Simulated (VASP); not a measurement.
# PbSeS in VASP: further runs

Aim: see how the results for PbSeS move with the level of theory and the settings. Levels: r2SCAN, PBE, PBEsol. Tasks: single point, relaxation of cell and atoms.

Program: VASP 6.6.1. These are calculated values, not measurements. Logs are shortened: lines on timing, memory, paths and dates and some standing lists are left out, and cuts for length are marked.

## Step 1: The cell of the first run

The cell holds a slab with vacuum, 3 atoms: a = 3.894 Å, b = 3.894 Å, c = 30.132 Å, α = 90.00°, β = 90.00°, γ = 120.00°.

## Step 2: Single point, r2SCAN

The input, POSCAR:

```
PbSeS
1.0
    3.8939893738      0.0000000000      0.0000000000
   -1.9469946869      3.3722937198      0.0000000000
    0.0000000000      0.0000000000     30.1315814032
Pb S Se
1 1 1
Direct
    0.0000000000      0.0000000000      0.3004200915
    0.3333333333      0.6666666667      0.3505144933
    0.6666666667      0.3333333333      0.2451352112
```

The input, INCAR.step1:

```
SYSTEM = PbSeS
PREC     = Accurate       ! precision mode
ENCUT    = 520            ! plane-wave cutoff, eV
ISMEAR   = 0              ! smearing method
SIGMA    = 0.01           ! smearing width, eV
LREAL    = .False.        ! projectors in reciprocal space
LASPH    = .True.         ! aspherical terms in the spheres
NELM     = 100            ! most SCF steps
LDIPOL   = .True.       
IDIPOL   = 3            
DIPOL    = 0.5 0.5 0.299
NBANDS   = 20             ! bands
GGA      = PE             ! functional
ALGO     = Normal         ! electronic algorithm
EDIFF    = 1E-4           ! SCF threshold, eV
LWAVE    = .True.         ! write WAVECAR
LCHARG   = .False.        ! write CHGCAR
```

The input, INCAR.step2:

```
SYSTEM = PbSeS
PREC     = Accurate       ! precision mode
ENCUT    = 520            ! plane-wave cutoff, eV
EDIFF    = 1E-7           ! SCF threshold, eV
ISMEAR   = 0              ! smearing method
SIGMA    = 0.01           ! smearing width, eV
LREAL    = .False.        ! projectors in reciprocal space
LASPH    = .True.         ! aspherical terms in the spheres
NELM     = 100            ! most SCF steps
ALGO     = Normal         ! electronic algorithm
ISIF     = 2              ! what is computed and relaxed
LWAVE    = .False.        ! write WAVECAR
LCHARG   = .True.         ! write CHGCAR
LDIPOL   = .True.       
IDIPOL   = 3            
DIPOL    = 0.5 0.5 0.299
METAGGA  = R2SCAN         ! meta-GGA
LMIXTAU  = .True.       
LELF     = .True.         ! ELF
LVHAR    = .True.       
LVACPOTAV= .True.       
NBANDS   = 20             ! bands
ISTART   = 1
```

The input, KPOINTS:

```
regular mesh
0
Gamma
  12 12 1
  0 0 0
```

Potentials or basis: VASP PAW PBE potentials, release 64 (Pb_d, S, Se).

Started as:

```bash
$ cat potpaw_PBE.64/Pb_d/POTCAR potpaw_PBE.64/S/POTCAR potpaw_PBE.64/Se/POTCAR > POTCAR
$ cp INCAR.step1 INCAR
$ mpirun -np 1 vasp_std > vasp.out
$ cp INCAR.step2 INCAR
$ mpirun -np 1 vasp_std > vasp.out
```

OUTCAR:

```text
SYSTEM = PbSeS
   PREC = Accurate
   ENCUT = 520
   EDIFF = 1E-7
   ISMEAR = 0
   LREAL = .False.
   LASPH = .True.
   NELM = 100
   ISIF = 2
   METAGGA = R2SCAN
   ISTART = 1

 ion  position               nearest neighbor table
   1  0.000  0.000  0.300-   2 2.71   2 2.71   2 2.71   3 2.80   3 2.80   3 2.80
   2  0.333  0.667  0.351-   1 2.71   1 2.71   1 2.71
   3  0.667  0.333  0.245-   1 2.80   1 2.80   1 2.80

  LATTYP: Found a hexagonal cell.
 ALAT       =     3.8939893738
 C/A-ratio  =     7.7379721696

  Lattice vectors:

 A1 = (   3.8939893738,   0.0000000000,   0.0000000000)
 A2 = (  -1.9469946869,   3.3722937198,   0.0000000000)
 A3 = (   0.0000000000,   0.0000000000,  30.1315814032)

Analysis of symmetry for initial positions (statically):
=====================================================================
 Subroutine PRICEL returns:
 Original cell was already a primitive cell.

 Routine SETGRP: Setting up the symmetry group for a
 hexagonal supercell.

 Subroutine GETGRP returns: Found  6 space group operations
 (whereof  6 operations were pure point group operations)
 out of a pool of 24 trial point group operations.

The static configuration has the point symmetry C_3v.

Analysis of symmetry for dynamics (positions and initial velocities):
=====================================================================
 Subroutine PRICEL returns:
 Original cell was already a primitive cell.

 Routine SETGRP: Setting up the symmetry group for a
 hexagonal supercell.

 Subroutine GETGRP returns: Found  6 space group operations
 (whereof  6 operations were pure point group operations)
 out of a pool of 24 trial point group operations.

The dynamic configuration has the point symmetry C_3v.

 Subroutine INISYM returns: Found  6 space group operations
 (whereof  6 operations are pure point group operations),
 and found     1 'primitive' translations

----------------------------------------------------------------------------------------

                                     Primitive cell

  volume of cell :     395.6782

  direct lattice vectors                    reciprocal lattice vectors
     3.893989374  0.000000000  0.000000000     0.256806042  0.148267038  0.000000000
    -1.946994687  3.372293720  0.000000000     0.000000000  0.296534075  0.000000000
     0.000000000  0.000000000 30.131581403     0.000000000  0.000000000  0.033187770

  length of vectors
     3.893989374  3.893989374 30.131581403     0.296534075  0.296534075  0.033187770

  position of ions in fractional coordinates (direct lattice)
     0.000000000  0.000000000  0.300420092
     0.333333333  0.666666667  0.350514493
     0.666666667  0.333333333  0.245135211

  ion indices of the primitive-cell ions
   primitive index   ion index
                 1           1
                 2           2
                 3           3

----------------------------------------------------------------------------------------

 KPOINTS: regular mesh

Automatic generation of k-mesh.
 Grid dimensions read from file:
 generate k-points for:   12   12    1

 Generating k-lattice:

  Cartesian coordinates                     Fractional coordinates (reciprocal lattice)
     0.021400504  0.012355586  0.000000000     0.083333333  0.000000000  0.000000000
     0.000000000  0.024711173  0.000000000     0.000000000  0.083333333  0.000000000
     0.000000000  0.000000000  0.033187770     0.000000000  0.000000000  1.000000000

  Length of vectors
     0.024711173  0.024711173  0.033187770

  Shift w.r.t. Gamma in fractional coordinates (k-lattice)
     0.000000000  0.000000000  0.000000000

 Subroutine IBZKPT returns following result:
 ===========================================

 Found     19 irreducible k-points:

 Following reciprocal coordinates:
            Coordinates               Weight
  0.000000  0.000000  0.000000      1.000000
  0.083333 -0.000000  0.000000      6.000000
  0.166667  0.000000  0.000000      6.000000
  0.250000  0.000000  0.000000      6.000000
  0.333333  0.000000  0.000000      6.000000
  0.416667 -0.000000  0.000000      6.000000
[... 11 lines left out ...]
  0.333333  0.250000  0.000000     12.000000
  0.333333  0.333333  0.000000      2.000000
   k-points           NKPTS =     19   k-points in BZ     NKDIM =     19   number of bands    NBANDS=     20
   number of dos      NEDOS =    301   number of ions     NIONS =      3
   total plane-waves  NPLWV = 201600
   dimension x,y,z NGX =    30 NGY =   30 NGZ =  224
   dimension x,y,z NGXF=    60 NGYF=   60 NGZF=  448
   ions per type =               1   1   1
   NGX,Y,Z   is equivalent  to a cutoff of  12.81, 12.81, 12.36 a.u.
   NGXF,Y,Z  is equivalent  to a cutoff of  25.62, 25.62, 24.72 a.u.
 SYSTEM =  PbSeS
   PREC   = accura    normal or accurate (medium, high low for compatibility)
   ISTART =      1    job   : 0-new  1-cont  2-samecut
   ICHARG =      0    charge: 1-file 2-atom 10-const
[... 28 lines left out ...]
  Fermi-wavevector in a.u.,A,eV,Ry     =   0.660620  1.248391  5.937844  0.436419
  Thomas-Fermi vector in A             =   1.733125
   LORBIT       =      0    0 simple, 1 ext, 2 COOP (PROOUT), +10 PAW based schemes
   METAGGA = R2SCAN    functional components
   LHFCALC =     F    Hartree Fock is set to
   AEXX    =    0.0000 exact exchange contribution
   IVDW    =     0    specifies the selected vdW correction
   LEPSILON=     F    determine dielectric tensor
   LRPA    =     F    only Hartree local field effects (RPA)
 non-spin polarized calculation
 Gauss-broadening in eV      SIGMA  =   0.01
  energy-cutoff  :      520.00
  volume of cell :      395.68
 maximum number of plane-waves:     10715
 NGX is ok and might be reduce to    30
   NGX = 15   NGY = 15   NGZ =113

 number of electron      25.9999996 magnetization

 dipolmoment           0.000000      0.000000      0.024101 electrons x Angstroem

 Free energy of the ion-electron system (eV)
  ---------------------------------------------------
  ext. energy  EPLUGINS =         0.00000000
  ---------------------------------------------------
  free energy    TOTEN  =       -78.75578080 eV

  energy without entropy =      -78.75578080  energy(sigma->0) =      -78.75578080

 E-fermi :  -4.4443     XC(G=0):  -2.1993

 val. band max:       -4.5248220993   @ k =   0.0000   0.0000   0.0000
 cond. band min:      -4.0757657726   @ k =   0.5000   0.0000   0.0000
 fundamental gap:      0.4490563267
 Fermi energy:        -4.4442641852

 k-point     1 :       0.0000    0.0000    0.0000
  band No.  band energies     occupation
      1     -21.5103      2.00000
      2     -21.5103      2.00000
      3     -21.4358      2.00000
      4     -21.3933      2.00000
      5     -21.3933      2.00000
      6     -18.4196      2.00000
[... 12 lines left out ...]
     19       2.0961      0.00000
     20       2.1887      0.00000

 k-point     2 :       0.0833   -0.0000    0.0000
  band No.  band energies     occupation
      1     -21.5239      2.00000
      2     -21.5045      2.00000
      3     -21.4305      2.00000
      4     -21.3987      2.00000
      5     -21.3928      2.00000
      6     -18.3503      2.00000
[... 12 lines left out ...]
     19       2.1790      0.00000
     20       2.3197      0.00000

 k-point     3 :       0.1667    0.0000    0.0000
  band No.  band energies     occupation
      1     -21.5636      2.00000
      2     -21.4901      2.00000
      3     -21.4202      2.00000
      4     -21.4060      2.00000
      5     -21.3898      2.00000
      6     -18.1450      2.00000
[... 12 lines left out ...]
     19       2.4257      0.00000
     20       2.6353      0.00000

 k-point     4 :       0.2500    0.0000    0.0000
  band No.  band energies     occupation
      1     -21.6200      2.00000
      2     -21.4753      2.00000
      3     -21.4292      2.00000
      4     -21.3893      2.00000
      5     -21.3805      2.00000
      6     -17.8166      2.00000
[... 314 lines left out ...]
 k-point    18 :       0.3333    0.2500    0.0000
  band No.  band energies     occupation
      1     -21.6552      2.00000
      2     -21.5572      2.00000
      3     -21.4133      2.00000
      4     -21.3786      2.00000
      5     -21.3519      2.00000
      6     -16.5006      2.00000
[... 12 lines left out ...]
     19       4.5852      0.00000
     20       4.9099      0.00000

 k-point    19 :       0.3333    0.3333    0.0000
  band No.  band energies     occupation
      1     -21.6158      2.00000
      2     -21.6032      2.00000
      3     -21.3943      2.00000
      4     -21.3921      2.00000
      5     -21.3556      2.00000
      6     -16.3075      2.00000
[... 12 lines left out ...]
     19       4.6249      0.00000
     20       4.8883      0.00000

------------------------ aborting loop because EDIFF is reached ----------------------------------------

 vacuum level on the upper side and lower side of the slab       (xc-potential included)         0.095        -0.133

  FORCE on cell =-STRESS in cart. coord.  units (eV):
  Direction    XX          YY          ZZ          XY          YZ          ZX
  --------------------------------------------------------------------------------------
  -------------------------------------------------------------------------------------
  Total        0.0176027      0.0176027      0.0178415     -0.0000000     -0.0000000     -0.0000000
  in kB        0.0712766      0.0712766      0.0722438     -0.0000000     -0.0000000     -0.0000000
  external PRESSURE =       0.0715990 kB  Pullay stress =       0.0000000 kB

 VOLUME and BASIS-vectors are now :
 -----------------------------------------------------------------------------
  energy-cutoff  :      520.00
  volume of cell :      395.68
      direct lattice vectors                 reciprocal lattice vectors
     3.893989374  0.000000000  0.000000000     0.256806042  0.148267038  0.000000000
    -1.946994687  3.372293720  0.000000000     0.000000000  0.296534075  0.000000000
     0.000000000  0.000000000 30.131581403     0.000000000  0.000000000  0.033187770

 POSITION                                       TOTAL-FORCE (eV/Angst)
 -----------------------------------------------------------------------------------
      0.00000      0.00000      9.05213        -0.000000      0.000000      0.005864
     -0.00000      2.24820     10.56156        -0.000000      0.000000      0.009590
      1.94699      1.12410      7.38631         0.000000     -0.000000     -0.015454
 -----------------------------------------------------------------------------------
    total drift:                               -0.000001      0.000000      0.000851

  FREE ENERGIE OF THE ION-ELECTRON SYSTEM (eV)
  ---------------------------------------------------
  free  energy   TOTEN  =       -78.7557808006 eV

  energy  without entropy=      -78.7557808006  energy(sigma->0) =      -78.75578080

 vacuum level on the upper side and lower side of the slab         2.165         1.833
```

It took 17 min on 1 thread of AMD EPYC 7R13 (Zen 3), shared host; peak memory 0.6 GiB.

What came out:

```
Free energy                            : -78.7558 eV
Largest force                          : 0.015 eV/Å
Band gap on the k mesh                 : 0.45 eV (least direct gap 0.78 eV)
Ionisation potential of the upper face : 6.69 eV
```

Forces in eV/Å, atoms in the order of the input:
```
Pb   0.000  0.000  0.006
S    0.000  0.000  0.010
Se   0.000  0.000 -0.015
```

Caveat: the PAW data sets were made with another functional, which shifts forces and pressure a little; spin-orbit coupling is left out, which moves the levels of the heavy elements.

## Step 3: Relaxation of cell and atoms, PBE

This run uses another cell than the first one.

The input, INCAR:

```
SYSTEM = PbSeS
PREC = Accurate ; ENCUT = 600
EDIFF = 1E-6 ; ISMEAR = -1
SIGMA = 0.02 ; LREAL = .False.
LASPH = .True. ; NELM = 80
ALGO = Normal ; ISIF = 3
LWAVE = .False. ; LCHARG = .False.
LDIPOL = .True. ; IDIPOL = 3
DIPOL = 0.5 0.5 0.500 ; GGA = PE
IBRION = 2 ; NSW = 80
EDIFFG = -0.005
```

The input, KPOINTS:

```
Automatic mesh
0
Gamma
  12 12 1
  0 0 0
```

The input, POSCAR:

```
PbSeS
1.0
    3.8955136900      0.0000000000      0.0000000000
   -1.9477568450      3.3736138163      0.0000000000
    0.0000000000      0.0000000000     18.0000000000
Pb S Se
1 1 1
Direct
    0.0000000000      0.0000000000      0.5000000000
    0.3333333333      0.6666666667      0.5879386306
    0.6666666667      0.3333333333      0.4120613694
```

Potentials or basis: VASP PAW PBE potentials, release 64 (Pb_d, S, Se).

Started as:

```bash
$ cat potpaw_PBE.64/Pb_d/POTCAR potpaw_PBE.64/S/POTCAR potpaw_PBE.64/Se/POTCAR > POTCAR
$ mpirun -np 1 vasp_std > vasp.out
```

Wall time 6.6 min (1 thread of AMD EPYC 7R13 (Zen 3), shared host); peak memory 0.46 GiB.

It converged, with:

- Free energy: -11.0997 eV
- Relaxed cell: a = 3.933 Å, b = 3.933 Å, c = 18.172 Å, α = 90.00°, β = 90.00°, γ = 120.00°
- Space group after relaxing (to 0.1 Å): P3m1 (No. 156)
- Energy gained by relaxing: 20.6 meV/atom
- Ionic steps: 6
- Largest force after relaxing: 0.004 eV/Å
- Band gap on the k mesh: 0.24 eV (least direct gap 0.56 eV)

Forces in eV/Å, atoms in the order of the input:
```
Pb   0.000  0.000  0.004
S    0.000  0.000  0.000
Se   0.000  0.000 -0.004
```

Step by step:
| step | energy change (eV) | largest force (eV/Å) | pressure (GPa) | volume (Å³) |
| --- | --- | --- | --- | --- |
| 1 | 0.0000 | 1.1386 | 0.69 | 236.56 |
| 2 | -0.0543 | 0.1887 | -0.39 | 248.38 |
| 3 | -0.0582 | 0.2026 | -0.19 | 245.81 |
| 4 | -0.0617 | 0.0227 | 0.01 | 243.11 |
| 5 | -0.0617 | 0.0046 | 0.00 | 243.33 |
| 6 | -0.0617 | 0.0042 | 0.00 | 243.38 |

Final structure:
```
Pb S Se
1.0
     3.93252    0.00000    0.00000
    -1.96626    3.40566    0.00000
     0.00000    0.00000   18.17226
Pb S Se
1 1 1
Direct
  0.00000 0.00000 0.50301
  0.33333 0.66667 0.58695
  0.66667 0.33333 0.41004
```

Levels at points of the mesh, in eV from the valence-band top:
| k point | band 10 | band 11 | band 12 | band 13 | band 14 | band 15 | band 16 | band 17 |
| --- | --- | --- | --- | --- | --- | --- | --- | --- |
| (0.00, 0.00, 0.00) | -0.82 | -0.82 | 0.00 | 0.00 | 0.68 | 3.15 | 4.82 | 4.82 |
| (0.50, 0.00, 0.00) | -2.10 | -2.08 | -0.62 | -0.32 | 0.24 | 4.07 | 5.55 | 5.74 |

Caveat: the relaxation moved the vacuum too, so the length across it says nothing of the material; spin-orbit coupling is left out, which moves the levels of the heavy elements.

## Step 4: Relaxation of cell and atoms, PBEsol

This run uses another cell than the first one.

The input, INCAR:

```
SYSTEM = PbSeS
ALGO     = Normal         ! electronic algorithm
DIPOL    = 0.5 0.5 0.299
EDIFF    = 1E-7           ! SCF threshold, eV
EDIFFG   = -0.005         ! ionic threshold
ENCUT    = 600            ! plane-wave cutoff, eV
GGA      = PS             ! functional
IBRION   = 2              ! ionic algorithm
IDIPOL   = 3            
ISIF     = 3              ! what is computed and relaxed
ISMEAR   = -1             ! smearing method
LASPH    = .True.         ! aspherical terms in the spheres
LCHARG   = .False.        ! write CHGCAR
LDIPOL   = .True.       
LREAL    = .False.        ! projectors in reciprocal space
LWAVE    = .False.        ! write WAVECAR
NELM     = 80             ! most SCF steps
NSW      = 80             ! ionic steps
PREC     = Accurate       ! precision mode
SIGMA    = 0.02           ! smearing width, eV
```

The input, KPOINTS:

```
k-points
0
Gamma
  12 12 1
  0 0 0
```

The input, POSCAR:

```
PbSeS
1.0
    3.9320808108      0.0000000000      0.0000000000
   -1.9660404054      3.4052818718      0.0000000000
    0.0000000000      0.0000000000     30.1315814032
Pb S Se
1 1 1
Direct
    0.0000000000      0.0000000000      0.3004956753
    0.3333333333      0.6666666667      0.3511230918
    0.6666666667      0.3333333333      0.2444510289
```

Started as:

```bash
$ cat potpaw_PBE.64/Pb_d/POTCAR potpaw_PBE.64/S/POTCAR potpaw_PBE.64/Se/POTCAR > POTCAR
$ mpirun -np 1 vasp_std > vasp.out
```

Run time: 16 min. Hardware: 1 thread of AMD EPYC 7R13 (Zen 3), shared host; peak memory 0.71 GiB.

The run converged. Its results:

```
Free energy                           : -12.1011 eV
Relaxed cell                          : a = 3.854 Å, b = 3.854 Å, c = 30.036 Å, α = 90.00°, β = 90.00°, γ = 120.00°
Space group after relaxing (to 0.1 Å) : P3m1 (No. 156)
Energy gained by relaxing             : 10.1 meV/atom
Ionic steps                           : 5
Band gap on the k mesh                : 0.19 eV (least direct gap 0.56 eV)
```

Step by step:
```
step  energy change (eV)  largest force (eV/Å)  pressure (GPa)  volume (Å³)
   1              0.0000                0.2815           -0.48       403.46
   2             -0.0219                0.2714            0.27       380.28
   3             -0.0286                0.0813            0.00       387.50
   4             -0.0300                0.0387            0.00       386.95
   5             -0.0304                0.0019            0.00       386.47
```

Final structure:
```
Pb S Se
1.0
     3.85449    0.00000    0.00000
    -1.92724    3.33808    0.00000
     0.00000    0.00000   30.03641
Pb S Se
1 1 1
Cartesian
  1.9272 3.3381 9.0246
  0.0000 2.2254 10.5446
  1.9272 1.1127 7.3455
```

Levels at points of the mesh, in eV from the valence-band top:
| k point | band 9 | band 10 | band 11 | band 12 | band 13 | band 14 | band 15 | band 16 | band 17 |
| --- | --- | --- | --- | --- | --- | --- | --- | --- | --- |
| (0.00, 0.00, 0.00) | -1.27 | -0.89 | -0.89 | 0.00 | 0.00 | 0.77 | 3.09 | 4.84 | 4.84 |
| (0.50, 0.00, 0.00) | -4.26 | -2.33 | -2.28 | -0.77 | -0.38 | 0.19 | 3.96 | 5.43 | 5.76 |

Caveat: the relaxation moved the vacuum too, so the length across it says nothing of the material; the PAW data sets were made with another functional, which shifts forces and pressure a little; spin-orbit coupling is left out, which moves the levels of the heavy elements.

## Step 5: The runs side by side

```csv
task,level,cell,cutoff (eV),smearing,gap on the mesh (eV),relaxed volume (Å³/atom)
single point,r2SCAN,"a = 3.894, b = 3.894, c = 30.132 Å, angles 90.0, 90.0, 120.0°, 3 atoms, atomic positions A",520,gaussian 0.01 eV,0.45,-
relaxation of cell and atoms,PBE,"relaxed from a = 3.896, b = 3.896, c = 18.000 Å, angles 90.0, 90.0, 120.0°, 3 atoms, atomic positions B",600,fermi-dirac 0.02 eV,0.24,81.13
relaxation of cell and atoms,PBEsol,"relaxed from a = 3.932, b = 3.932, c = 30.132 Å, angles 90.0, 90.0, 120.0°, 3 atoms, atomic positions C",600,fermi-dirac 0.02 eV,0.19,128.82
```

Alike in all rows: potentials or basis VASP PAW PBE potentials, release 64 (Pb_d, S, Se); no spin polarisation; k mesh 12 × 12 × 1.

Caveats: spin-orbit coupling is left out, which moves the levels of the heavy elements; the PAW data sets were made with another functional, which shifts forces and pressure a little (at least some runs); the relaxation moved the vacuum too, so the length across it says nothing of the material (at least some runs).

Total energies depend on the potentials used, so only differences within one code and one set of settings carry meaning.
